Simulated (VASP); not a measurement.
# Zr (P6/mmm) in VASP: a series of runs, part 2 of 2

VASP 6.6.1. Earlier steps stand in the parts before.

### Step 3. Single point, PBE (20.35 Å³/atom)

This run uses another cell than the first one, of 20.35 Å³/atom.

Contents of INCAR:

```
SYSTEM = Zr
  PREC = Accurate
  ENCUT = 520
  EDIFF = 1E-6
  ISMEAR = -1
  SIGMA = 0.1
  LREAL = .FALSE.
  LASPH = .TRUE.
  NELM = 60
  ALGO = Normal
  ISIF = 2
  LWAVE = .FALSE.
  LCHARG = .FALSE.
  GGA = PE
  NBANDS = 25
```

Contents of KPOINTS:

```
regular mesh
0
G
  8 8 11
  0 0 0
```

Contents of POSCAR:

```
Zr
1.0
    4.8364696089      0.0000000000      0.0000000000
   -2.4182348044      4.1885055459      0.0000000000
    0.0000000000      0.0000000000      3.0134352854
Zr
3
Direct
    0.0000000000      1.0000000000      1.0000000000
    0.3333333333      0.6666666667      0.5000000000
    0.6666666667      0.3333333333      0.5000000000
```

Potentials or basis: VASP PAW PBE potentials, release 64 (Zr_sv).

Started as:

```sh
$ cat potpaw_PBE.64/Zr_sv/POTCAR > POTCAR
$ mpirun -np 1 vasp_std > vasp.out
```

OUTCAR:

```text
SYSTEM = Zr
   PREC = Accurate
   ENCUT = 520
   EDIFF = 1E-6
   ISMEAR = -1
   LREAL = .FALSE.
   LASPH = .TRUE.
   NELM = 60
   ISIF = 2
   GGA = PE

 ion  position               nearest neighbor table
   1  0.000  0.000  0.000-   2 3.17   3 3.17   2 3.17   3 3.17   2 3.17   2 3.17   3 3.17   3 3.17
                             3 3.17   3 3.17   2 3.17   2 3.17
   2  0.333  0.667  0.500-   3 2.79   3 2.79   3 2.79   1 3.17   1 3.17   1 3.17   1 3.17   1 3.17
                             1 3.17
   3  0.667  0.333  0.500-   2 2.79   2 2.79   2 2.79   1 3.17   1 3.17   1 3.17   1 3.17   1 3.17
                             1 3.17

  LATTYP: Found a hexagonal cell.
 ALAT       =     4.8364696089
 C/A-ratio  =     0.6230650721

  Lattice vectors:

 A1 = (   4.8364696089,   0.0000000000,   0.0000000000)
 A2 = (  -2.4182348044,   4.1885055459,   0.0000000000)
 A3 = (   0.0000000000,   0.0000000000,   3.0134352854)

Analysis of symmetry for initial positions (statically):
=====================================================================
 Subroutine PRICEL returns:
 Original cell was already a primitive cell.

 Routine SETGRP: Setting up the symmetry group for a
 hexagonal supercell.
[... 168 lines left out ...]

 E-fermi :  10.3934     XC(G=0): -11.7076

 val. band max:       10.3850422817   @ k =   0.5000   0.0000   0.0909
 cond. band min:      10.4121732911   @ k =   0.3750   0.2500   0.0909
 fundamental gap:      0.0271310094
 Fermi energy:        10.3933780348

 k-point     1 :       0.0000    0.0000    0.0000
  band No.  band energies     occupation
      1     -38.1560      2.00000
      2     -37.9046      2.00000
      3     -37.6467      2.00000
      4     -16.5348      2.00000
      5     -16.5348      2.00000
      6     -16.3772      2.00000
[... 661 lines left out ...]
     24      13.4575      0.00000
     25      14.0455      0.00000

 [... further k-points ...]

------------------------ aborting loop because EDIFF is reached ----------------------------------------

  FORCE on cell =-STRESS in cart. coord.  units (eV):
  Direction    XX          YY          ZZ          XY          YZ          ZX
  --------------------------------------------------------------------------------------
  -------------------------------------------------------------------------------------
  Total        5.7977113      5.7977113      5.8348604      0.0000000     -0.0000000      0.0000000
  in kB      152.1660405    152.1660405    153.1410511      0.0000000     -0.0000000      0.0000000
  external PRESSURE =     152.4910441 kB  Pullay stress =       0.0000000 kB

 VOLUME and BASIS-vectors are now :
 -----------------------------------------------------------------------------
  energy-cutoff  :      520.00
  volume of cell :       61.04
      direct lattice vectors                 reciprocal lattice vectors
     4.836469609  0.000000000  0.000000000     0.206762387  0.119374320  0.000000000
    -2.418234804  4.188505546  0.000000000     0.000000000  0.238748639  0.000000000
     0.000000000  0.000000000  3.013435285     0.000000000  0.000000000  0.331847179

 POSITION                                       TOTAL-FORCE (eV/Angst)
 -----------------------------------------------------------------------------------
      0.00000      0.00000      0.00000        -0.000000      0.000000      0.000000
     -0.00000      2.79234      1.50672        -0.000000      0.000000     -0.000000
      2.41823      1.39617      1.50672         0.000000      0.000000      0.000000
 -----------------------------------------------------------------------------------
    total drift:                                0.000000     -0.000000     -0.000000

  FREE ENERGIE OF THE ION-ELECTRON SYSTEM (eV)
  ---------------------------------------------------
  free  energy   TOTEN  =       -25.2433468433 eV

  energy  without entropy=      -25.1528600372  energy(sigma->0) =      -25.19810344
```

It took 56 s on 1 thread of Intel Xeon 8481C, shared host; peak memory 0.22 GiB.

What came out:

```
Free energy            : -25.2433 eV
Pressure               : 15.2 GPa
Band gap on the k mesh : zero (bands 18 and 19 overlap by 0.70 eV)
```

Levels at points of the mesh, in eV from the Fermi level:
```csv
k point,band 15,band 16,band 17,band 18,band 19,band 20,band 21,band 22
"(0.00, 0.00, 0.00)",-0.40,-0.40,-0.36,-0.36,-0.15,0.91,1.81,1.81
"(0.50, 0.00, 0.00)",-3.02,-0.76,-0.76,-0.56,-0.05,0.81,1.23,2.22
```

Caveat: the cell stands under pressure.

### Step 4. Single point, PBE (21.27 Å³/atom)

This run uses another cell than the first one, of 21.27 Å³/atom.

Contents of INCAR:

```
PREC = Accurate
ENCUT = 520
EDIFF = 1E-6
ISMEAR = -1
SIGMA = 0.1
LREAL = F
LASPH = T
NELM = 60
ALGO = Normal
ISIF = 2
LWAVE = F
LCHARG = F
GGA = PE
NBANDS = 25
```

Contents of KPOINTS:

```
regular mesh
0
Gamma
  8 8 11
```

Contents of POSCAR:

```
Zr
1.0
    4.9086663664      0.0000000000      0.0000000000
   -2.4543331832      4.2510297720      0.0000000000
    0.0000000000      0.0000000000      3.0584185633
Zr
3
Direct
    0.0000000000      1.0000000000      1.0000000000
    0.3333333333      0.6666666667      0.5000000000
    0.6666666667      0.3333333333      0.5000000000
```

Started as:

```sh
$ cat potpaw_PBE.64/Zr_sv/POTCAR > POTCAR
$ mpirun -np 1 vasp_std > vasp.out
```

It took 71 s on 1 thread of Intel Xeon 8481C, shared host; peak memory 0.22 GiB.

The run converged. Its results:

- Free energy: -25.4551 eV
- Pressure: 9.2 GPa
- Band gap on the k mesh: zero (bands 18 and 19 overlap by 0.64 eV)

Stress tensor (GPa, compression positive):
```
9.20 0.00 0.00
0.00 9.20 0.00
0.00 0.00 9.30
```

Levels at points of the mesh, in eV from the Fermi level:
```csv
k point,band 16,band 17,band 18,band 19,band 20,band 21
"(0.00, 0.00, 0.00)",-0.44,-0.40,-0.40,-0.16,0.89,1.75
"(0.50, 0.00, 0.00)",-0.70,-0.68,-0.53,-0.02,0.77,1.21
```

Caveat: the cell stands under pressure.

### Step 5. Single point, PBE (22.20 Å³/atom)

This run uses another cell than the first one, of 22.20 Å³/atom.

Contents of INCAR:

```
ALGO = Normal
EDIFF = 1E-6
ENCUT = 520
GGA = PE
ISIF = 2
ISMEAR = -1
LASPH = True
LCHARG = False
LREAL = False
LWAVE = False
NBANDS = 25
NELM = 60
PREC = Accurate
SIGMA = 0.1
```

Contents of KPOINTS:

```
k-points
0
Gamma
  8 8 11
```

Contents of POSCAR:

```
Zr
1.0
    4.9787996470      0.0000000000      0.0000000000
   -2.4893998235      4.3117669747      0.0000000000
    0.0000000000      0.0000000000      3.1021161609
Zr
3
Direct
    0.0000000000      1.0000000000      1.0000000000
    0.3333333333      0.6666666667      0.5000000000
    0.6666666667      0.3333333333      0.5000000000
```

Started as:

```sh
$ cat potpaw_PBE.64/Zr_sv/POTCAR > POTCAR
$ mpirun -np 1 vasp_std > vasp.out
```

Wall time 73 s (1 thread of Intel Xeon 8481C, shared host); peak memory 0.23 GiB.

The run converged. Its results:

```
Free energy            : -25.5717 eV
Pressure               : 4.2 GPa
Band gap on the k mesh : zero (bands 18 and 19 overlap by 0.58 eV)
```

Levels at points of the mesh, in eV from the Fermi level:
```tsv
k point	band 15	band 16	band 17	band 18	band 19	band 20	band 21	band 22
(0.00, 0.00, 0.00)	-0.46	-0.46	-0.42	-0.42	-0.16	0.86	1.70	1.70
(0.50, 0.00, 0.00)	-2.96	-0.64	-0.62	-0.49	0.01	0.73	1.19	1.76
```

Caveat: the cell stands under pressure.

### Step 6. Summary

```tsv
cell	k mesh	gap on the mesh (eV)	pressure (GPa)
a = 5.047, b = 5.047, c = 3.145 Å, angles 90.0, 90.0, 120.0°, 3 atoms	7 × 7 × 10	none	0.0
a = 4.836, b = 4.836, c = 3.013 Å, angles 90.0, 90.0, 120.0°, 3 atoms	8 × 8 × 11	none	15.2
a = 4.909, b = 4.909, c = 3.058 Å, angles 90.0, 90.0, 120.0°, 3 atoms	8 × 8 × 11	none	9.2
a = 4.979, b = 4.979, c = 3.102 Å, angles 90.0, 90.0, 120.0°, 3 atoms	8 × 8 × 11	none	4.2
```

Alike in all rows: task single point; level PBE; potentials or basis VASP PAW PBE potentials, release 64 (Zr_sv); no spin polarisation; cutoff (eV) 520; smearing fermi-dirac 0.1 eV.

Caveats: the cell stands under pressure (at least some runs).

Total energies depend on the potentials used, so only differences within one code and one set of settings carry meaning.

The gap in the log of VASP goes by the Fermi energy; the results here count the filled bands.